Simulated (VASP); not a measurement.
Set up this calculation in VASP 6.6.1, as the native input.

- Task: single point
- Functional: PBEsol
- Potentials or basis: VASP PAW PBE potentials, release 64 (Th, H)
- Cutoff: 500 eV
- k mesh: 10 × 10 × 10
- Occupations: gaussian, width 0.05 eV
- Spin: no spin polarisation
- Dipole correction: no
- Further INCAR settings: ALGO = Normal; EDIFF = 1e-06; NBANDS = 14

The structure of ThH lies in POSCAR:

```
ThH
1.0
    0.0000000000      2.5556672912      2.5556672912
    2.5556672912      0.0000000000      2.5556672912
    2.5556672912      2.5556672912      0.0000000000
Th H
1 1
Direct
    0.5000000000      0.5000000000      0.5000000000
    0.0000000000      0.0000000000      0.0000000000
```

These files were run (other wordings do the same):

INCAR

```
PREC = Accurate
ENCUT = 500
EDIFF = 1E-6
ISMEAR = 0
SIGMA = 0.05
LREAL = F
LASPH = T
NELM = 200
ALGO = Normal
ISIF = 2
LWAVE = F
LCHARG = F
GGA = PS
NBANDS = 14
GGA_COMPAT = F
LMAXMIX = 6
```

KPOINTS

```
regular mesh
0
Gamma
  10 10 10
```

Potentials or basis: VASP PAW PBE potentials, release 64 (Th, H).

Run with:

```console
$ cat potpaw_PBE.64/Th/POTCAR potpaw_PBE.64/H/POTCAR > POTCAR
$ mpirun -np 1 vasp_std > vasp.out
```

It gave:

```
Pressure               : 0.3 GPa
Band gap on the k mesh : zero (an odd number of electrons rules out a gap without spin polarisation)
```

Caveat: the PAW data sets were made with another functional, which shifts forces and pressure a little; spin-orbit coupling is left out, which moves the levels of the heavy elements; an odd number of electrons without spin polarisation forces a metal; a magnetic or distorted state may lie lower.

It took 26 s on 1 thread of AMD EPYC 7R13 Processor (Zen 3) (shared host), peak memory 0.15 GiB.
